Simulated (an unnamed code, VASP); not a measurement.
Two plane-wave programs on RbAl

The input INCAR:

```
PREC = Accurate
ENCUT = 500
EDIFF = 1E-6
ISMEAR = 0
SIGMA = 0.0479
LREAL = F
LASPH = T
NELM = 120
ALGO = Normal
ISIF = 2
LWAVE = F
LCHARG = F
GGA = PE
NBANDS = 13
GGA_COMPAT = F
```

KPOINTS

```
regular mesh
0
Gamma
  9 9 9
```

File POSCAR:

```
RbAl
1.0
    3.8395650000      0.0000000000      0.0000000000
    0.0000000000      3.8395650000      0.0000000000
    0.0000000000      0.0000000000      3.8395650000
Rb Al
1 1
Direct
    0.5000000000      0.5000000000      0.5000000000
    0.0000000000      0.0000000000      0.0000000000
```

Input for the unnamed code:

```yaml
crystal:
  lattice:
    - [3.839565, 0.0, 0.0]
    - [0.0, 3.839565, 0.0]
    - [0.0, 0.0, 3.839565]
  atoms:
    - { symbol: Rb, position: [0.5, 0.5, 0.5] }
    - { symbol: Al, position: [0.0, 0.0, 0.0] }
  symmetry: { tolerance: 0.0003 }
kpoints:
  mp_grid: { grid: [9, 9, 9], shift: [0, 0, 0] }
  band_path:
    path:
      - [0.0, 0.0, 0.0]
      - [0.0, 0.5, 0.0]
      - [0.5, 0.5, 0.0]
      - [0.0, 0.0, 0.0]
      - [0.5, 0.5, 0.5]
      - [0.0, 0.5, 0.0]
      - [0.5, 0.5, 0.5]
      - [0.5, 0.5, 0.0]
    npoints: 8
magnetization:
  spin_polarized: false
scf:
  occupations: { method: gaussian, width: 0.0479 }
  lower_state_search: "off"
  max_iter: 200
hamiltonian:
  pseudopotentials: { kind: paw }
  xc: pbe
basis:
  ecutwfc: 420
  fft_grid_basis: typed
output:
  forces: true
  stress: true
  eigenvalues: true
  bader: true
  populations: true
  elf: true
  write_potential: true
  volumetric_format: npy
  dos:
    e_range: [-12, 8]
    de: 0.05
    projected: { site_lists: { Al: [Al], Rb: [Rb] } }
checkpoint:
  read: saved_state
```

Alike in both runs: task single point; functional PBE; k mesh 9 × 9 × 9; occupations gaussian, width 0.0479 eV; no spin polarisation.

|  | VASP | unnamed code |
| --- | --- | --- |
| version | VASP 6.6.1 | unnamed code |
| potentials or method | VASP PAW PBE potentials, release 64 (Rb_sv, Al) | PAW plane waves |
| plane-wave cutoff (eV) | 500 | 420 |
| valence electrons in the cell | 12 | 12 |

```csv
,VASP,unnamed code,unnamed code less VASP
pressure (GPa),7.5,7.5,-0.04
```

The functional is the same, so the differences come from potentials, cutoffs and numerics.
